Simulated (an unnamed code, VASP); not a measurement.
**Au in VASP and in the unnamed code**

Contents of INCAR:

```
SYSTEM = Au
ALGO = Normal ; EDIFF = 1E-6
ENCUT = 520 ; GGA = PS
GGA_COMPAT = .FALSE. ; ISIF = 2
ISMEAR = -1 ; LASPH = .TRUE.
LCHARG = .TRUE. ; LMAXMIX = 4
LORBIT = 11 ; LORBMOM = .TRUE.
LREAL = .FALSE. ; LSORBIT = .TRUE.
LVHAR = .TRUE. ; LWAVE = .FALSE.
MAGMOM = 0 0 0 0 0 0 ; NBANDS = 34
NELM = 150 ; PREC = Accurate
SIGMA = 0.05
```

File KPOINTS:

```
k-points
0
G
  11 11 6
  0 0 0
```

File POSCAR:

```
Au
1.0
    1.4113099650     -2.5559330250      0.0000000000
    1.4113099650      2.5559330250      0.0000000000
    0.0000000000      0.0000000000      4.8931696100
Au
2
Direct
    0.3346720300      0.6653279700      0.2500000000
    0.6653279700      0.3346720300      0.7500000000
```

Contents of input.yaml:

```yaml
crystal:
  lattice:
    - [1.411309965, -2.555933025, 0.0]
    - [1.411309965, 2.555933025, 0.0]
    - [0.0, 0.0, 4.89316961]
  atoms:
    - { symbol: Au, position: [0.33467203, 0.66532797, 0.25] }
    - { symbol: Au, position: [0.66532797, 0.33467203, 0.75] }
hamiltonian:
  xc: pbesol
  pseudopotentials: { kind: paw_fr }
magnetization:
  noncollinear: true
  spin_orbit: true
kpoints:
  mp_grid: { grid: [11, 11, 6] }
  band_path:
    path:
      - [[0.0, 0.0, 0.0], [0.3262229733, 0.3262229733, 0.0], [0.0, 0.5, 0.0], [0.0, 0.5, 0.5], [0.3262229733, 0.3262229733, 0.5], [0.0, 0.0, 0.5], [0.0, 0.0, 0.0], [-0.5, 0.5, 0.0], [-0.3262229733, 0.6737770267, 0.0], [-0.3262229733, 0.6737770267, 0.5], [-0.5, 0.5, 0.5], [-0.5, 0.5, 0.0]]
      - [[0.0, 0.0, 0.5], [-0.5, 0.5, 0.5]]
    npoints: 14
scf:
  occupations: { method: fermi_dirac, width: 0.05 }
  n_extra_bands: 6
output:
  forces: true
  stress: true
  eigenvalues: true
  fatbands: false
```

Alike in both runs: functional PBEsol; k mesh 11 × 11 × 6; occupations fermi-dirac, width 0.05 eV; non-collinear spin, spin-orbit coupling.

```csv
,VASP,unnamed code
version,VASP 6.6.1,unnamed code
potentials or method,"VASP PAW PBE potentials, release 64 (Au)",unnamed-code PAW
plane-wave cutoff (eV),520,420
valence electrons in the cell,22,38
task,single point,band structure
```

|  | VASP | unnamed code | unnamed code less VASP |
| --- | --- | --- | --- |
| pressure (GPa) | -6.6 | -6.7 | -0.07 |
| traceless stress, the component that is largest in VASP (GPa) | 2.56 | 2.58 | +0.018 |
| rms of the force components (eV/Å) | 0.012 | 0.012 | +0.0003 |

VASP's potentials were made for PBE, not for PBEsol. Atom by atom the forces differ by 0.000 eV/Å (rms over components). VASP's potentials hold 22 valence electrons a cell and the unnamed code's 38, so a difference there can come from the potentials and not from the codes.

How long it took:

|  | VASP | unnamed code |
| --- | --- | --- |
| wall time | not given | 51 s |
| run on | 1 core | 2 threads |
| processor | AMD EPYC 7R43 (Zen 3) | Intel Xeon at 2.5 GHz (Skylake/Cascade Lake) |
| launch command | `mpirun -np 1 vasp_ncl > vasp.out` | `dft run input.yaml --threads 2 --pin off --max-ram 5632MiB --backend cpu --events-out ev --progress --plain --runs-dir out` |

Each run was timed once on a shared host, so it is rough. A time includes anything else that the run computed. The unnamed code was a development build. These times show the scale of the cost.
